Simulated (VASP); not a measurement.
Here is a VASP 6.6.1 calculation.

INCAR

```
ALGO = Normal
EDIFF = 1E-7
EDIFFG = -0.08
ENCUT = 500
GGA = PE
GGA_COMPAT = F
IBRION = 2
ISIF = 3
ISMEAR = 0
LASPH = T
LCHARG = F
LMAXMIX = 6
LREAL = F
LWAVE = F
NELM = 200
NELMIN = 4
NSW = 36
PREC = Accurate
SIGMA = 0.2
```

Contents of KPOINTS:

```
k-points
0
Gamma
  5 5 3
```

The input POSCAR:

```
NdZrS2
1.0
    3.6648722300      0.0000000000      0.0000000000
    0.0000000000      4.1220853700      0.0000000000
    0.0000000000      0.0000000000      7.4750342100
Nd Zr S
1 1 2
Direct
    0.5000000000      0.0000000000      0.5000000000
    0.0000000000      0.5000000000      0.0000000000
    0.0000000000      0.5000000000      0.7068705200
    0.0000000000      0.5000000000      0.2931294800
```

Potentials or basis: VASP PAW PBE potentials, release 64 (Nd_3, Zr_sv, S), 4f in core.

Launch:

```sh
$ cat potpaw_PBE.64/Nd_3/POTCAR potpaw_PBE.64/Zr_sv/POTCAR potpaw_PBE.64/S/POTCAR > POTCAR
$ mpirun -np 1 vasp_std > vasp.out
```

(1) Estimate the relaxed cell.

(2) What does it give for the space group after relaxing (to 0.1 Å)?

(3) Estimate the band gap on the k mesh.

(4) What does it give for the relaxed volume?

Results:

(1) a = 3.561 Å, b = 3.559 Å, c = 8.039 Å, α = 90.00°, β = 90.00°, γ = 90.00°.

(2) P4/mmm (No. 123).

(3) zero (an odd number of electrons rules out a gap without spin polarisation).

(4) 25.47 Å³/atom.

Caveat: spin-orbit coupling is left out, which moves the levels of the heavy elements; the 4f electrons are frozen in the core, so they carry no moment and show no levels; an odd number of electrons without spin polarisation forces a metal; a magnetic or distorted state may lie lower; the run has no spin polarisation.

The PBE cell relaxation behind this (4 atoms in its input) took 4.7 min of wall time on one MPI rank of Intel Xeon 6975P-C (Granite Rapids). The host was shared, so the time is rough.
